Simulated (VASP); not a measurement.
Input of a VASP 6.6.1 run:

INCAR

```
SYSTEM = BaS
ALGO = Normal
EDIFF = 1E-6
ENCUT = 500
GGA = PE
GGA_COMPAT = .False.
ISIF = 2
ISMEAR = 0
LASPH = .True.
LCHARG = .False.
LREAL = .False.
LWAVE = .False.
NBANDS = 24
NELM = 120
PREC = Accurate
SIGMA = 0.01
```

KPOINTS

```
k-points
0
Gamma
  6 6 2
  0 0 0
```

File POSCAR:

```
BaS
1.0
    4.4421900034      0.0000000000      0.0000000000
   -2.2210950017      3.8470493913      0.0000000000
    0.0000000000      0.0000000000      7.7894608803
Ba S
2 2
Direct
    0.0000000000      0.0000000000      0.0000000000
    0.0000000000      0.0000000000      0.5000000000
    0.3333333333      0.6666666667      0.2500000000
    0.6666666667      0.3333333333      0.7500000000
```

Potentials or basis: VASP PAW PBE potentials, release 64 (Ba_sv, S).

Command:

```bash
$ cat potpaw_PBE.64/Ba_sv/POTCAR potpaw_PBE.64/S/POTCAR > POTCAR
$ mpirun -np 1 vasp_std > vasp.out
```

(1) What does it give for the band gap on the k mesh?

(2) Predict the pressure.

Answers

(1) 2.32 eV.

(2) 0.8 GPa.

Caveat: spin-orbit coupling is left out, which moves the levels of the heavy elements.

Cost: the PBE single point behind this (4 atoms in its input) took 70 s of wall time on one MPI rank of Intel Xeon 8259CL. The host was shared with other jobs, which can slow a run.
